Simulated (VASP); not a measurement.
Wanted: the native input for a VASP 6.6.1 run.

- Task: single point
- Functional: r2SCAN
- Potentials or basis: VASP PAW PBE potentials, release 64 (Ra_sv, S)
- Cutoff: 550 eV
- k mesh: 6 × 6 × 6
- Occupations: gaussian, width 0.05 eV
- Spin: no spin polarisation
- Dipole correction: no
- Further INCAR settings: ALGO = Normal; EDIFF = 1e-06; NBANDS = 15

Crystal: RaS.

```
CELL_PARAMETERS angstrom
3.94601 0.00000 0.00000
0.00000 3.94601 0.00000
0.00000 0.00000 3.94601
ATOMIC_POSITIONS crystal
Ra 0.00000 0.00000 0.00000
S 0.50000 0.50000 0.50000
```

These files were run (other wordings do the same):

POSCAR

```
RaS
1.0
    3.9460082689      0.0000000000      0.0000000000
    0.0000000000      3.9460082689      0.0000000000
    0.0000000000      0.0000000000      3.9460082689
Ra S
1 1
Direct
    0.0000000000      0.0000000000      0.0000000000
    0.5000000000      0.5000000000      0.5000000000
```

INCAR.step1

```
PREC = Accurate ; ENCUT = 550
ISMEAR = 0 ; SIGMA = 0.05
LREAL = False ; LASPH = True
NELM = 120 ; NBANDS = 15
GGA = PE ; ALGO = Normal
EDIFF = 1E-5 ; LWAVE = True
LCHARG = False ; GGA_COMPAT = False
```

INCAR.step2

```
PREC = Accurate ; ENCUT = 550
EDIFF = 1E-6 ; ISMEAR = 0
SIGMA = 0.05 ; LREAL = False
LASPH = True ; NELM = 120
ALGO = Normal ; ISIF = 2
LWAVE = False ; LCHARG = True
METAGGA = R2SCAN ; LMIXTAU = True
LELF = True ; LVHAR = True
NBANDS = 15 ; ISTART = 1
GGA_COMPAT = False
```

KPOINTS

```
regular mesh
0
Gamma
  6 6 6
```

Potentials or basis: VASP PAW PBE potentials, release 64 (Ra_sv, S).

Command:

```bash
$ cat potpaw_PBE.64/Ra_sv/POTCAR potpaw_PBE.64/S/POTCAR > POTCAR
$ cp INCAR.step1 INCAR
$ mpirun -np 1 vasp_std > vasp.out
$ cp INCAR.step2 INCAR
$ mpirun -np 1 vasp_std > vasp.out
```

It gave:

```
Pressure               : -0.2 GPa
Band gap on the k mesh : 2.33 eV
```

Caveat: the PAW data sets were made with another functional, which shifts forces and pressure a little; spin-orbit coupling is left out, which moves the levels of the heavy elements.

Wall time 60 s on 1 thread of Intel(R) Xeon(R) Platinum 8488C (Sapphire Rapids), with other jobs on the host, peak memory 0.19 GiB.
